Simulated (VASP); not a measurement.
A run of VASP 6.6.1 is set up as follows.

Contents of POSCAR:

```
La
1.0
    0.0000000000      2.5823250000      2.5823250000
    2.5823250000      0.0000000000      2.5823250000
    2.5823250000      2.5823250000      0.0000000000
La
1
Direct
    0.0000000000      0.0000000000      0.0000000000
```

INCAR.step1

```
PREC = Accurate ; ENCUT = 520
ISMEAR = -1 ; SIGMA = 0.0844
LREAL = False ; LASPH = True
NELM = 100 ; NBANDS = 12
GGA = PE ; ALGO = Normal
EDIFF = 1E-4 ; LWAVE = True
LCHARG = False
```

The input INCAR.step2:

```
PREC = Accurate ; ENCUT = 520
EDIFF = 1E-6 ; ISMEAR = -1
SIGMA = 0.0844 ; LREAL = False
LASPH = True ; NELM = 100
ALGO = Normal ; ISIF = 2
LWAVE = False ; LCHARG = False
METAGGA = R2SCAN ; LMIXTAU = True
NBANDS = 12 ; ISTART = 1
```

File KPOINTS:

```
Automatic mesh
0
Gamma
  11 11 11
```

Potentials or basis: VASP PAW PBE potentials, release 64 (La).

Launch:

```console
$ cat potpaw_PBE.64/La/POTCAR > POTCAR
$ cp INCAR.step1 INCAR
$ mpirun -np 1 vasp_std > vasp.out
$ cp INCAR.step2 INCAR
$ mpirun -np 1 vasp_std > vasp.out
```

**Question.** Estimate the pressure.

**Answer.** 2.0 GPa.

**Question.** Estimate the band gap on the k mesh.

**Answer.** Zero (an odd number of electrons rules out a gap without spin polarisation).

Caveat: the PAW data sets were made with another functional, which shifts forces and pressure a little; spin-orbit coupling is left out, which moves the levels of the heavy elements.

The r2SCAN single point behind this took 1.7 min (wall time) on one MPI rank of Intel Xeon Platinum 8259CL (Skylake/Cascade Lake). The host was shared with other jobs.
